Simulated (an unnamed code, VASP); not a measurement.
## Two plane-wave programs on N

Contents of POSCAR:

```
N
1.0
   12.0000000000      0.0000000000      0.0000000000
    0.0000000000     12.3000000000      0.0000000000
    0.0000000000      0.0000000000     12.6000000000
N
2
Direct
    0.5000000000      0.5000000000      0.4563265463
    0.5000000000      0.5000000000      0.5436734537
```

Contents of INCAR.step1:

```
SYSTEM = N
PREC = Accurate ; ENCUT = 520
EDIFF = 1E-5 ; ISMEAR = -1
SIGMA = 0.01 ; LREAL = .FALSE.
LASPH = .TRUE. ; NELM = 120
ALGO = Normal ; ISIF = 2
LWAVE = .TRUE. ; LCHARG = .FALSE.
GGA = PE ; NBANDS = 12
GGA_COMPAT = .FALSE. ; NELMDL = -8
```

Contents of INCAR.step2:

```
SYSTEM = N
PREC = Accurate ; ENCUT = 520
EDIFF = 1E-6 ; ISMEAR = -1
SIGMA = 0.01 ; LREAL = .FALSE.
LASPH = .TRUE. ; NELM = 120
ALGO = Normal ; ISIF = 2
LWAVE = .FALSE. ; LCHARG = .FALSE.
GGA = B3 ; LHFCALC = .TRUE.
AEXX = 0.2 ; AGGAX = 0.72
AGGAC = 0.81 ; ALDAC = 0.19
PRECFOCK = Normal ; ISTART = 1
NBANDS = 12 ; GGA_COMPAT = .FALSE.
```

File KPOINTS:

```
regular mesh
0
G
  1 1 1
  0 0 0
```

Input for the unnamed code:

```yaml
crystal:
  lattice:
    - [12.0, 0.0, 0.0]
    - [0.0, 12.3, 0.0]
    - [0.0, 0.0, 12.6]
  atoms:
    - { symbol: "N", position: [0.5, 0.5, 0.4563265463] }
    - { symbol: "N", position: [0.5, 0.5, 0.5436734537] }
hamiltonian:
  xc: b3lyp
  pseudopotentials:
    kind: paw
    paw:
      "N": "pseudopotentials/N.paw"
basis:
  ecutwfc: 420
  fft_grid_basis: typed
kpoints:
  mp_grid: { grid: [1, 1, 1], shift: [0, 0, 0] }
magnetization:
  spin_polarized: false
scf:
  occupations: { method: fermi_dirac, width: 0.01 }
```

Alike in both runs: task single point; functional B3LYP; k mesh 1 × 1 × 1; occupations fermi-dirac, width 0.01 eV; no spin polarisation.

```csv
,VASP,unnamed code
version,VASP 6.6.1,unnamed code
potentials or method,"VASP PAW PBE potentials, release 64 (N)","plane waves (420 eV) with PAW, scalar-relativistic"
plane-wave cutoff (eV),520,420
valence electrons in the cell,10,10
```

```tsv
	VASP	unnamed code	unnamed code less VASP
gap on the k mesh at the Fermi level (eV)	10.87	10.92	+0.051
```

VASP's potentials were made for PBE, not for B3LYP.

Noted on VASP's run: the standard files for N, O and F lose accuracy on very short bonds.
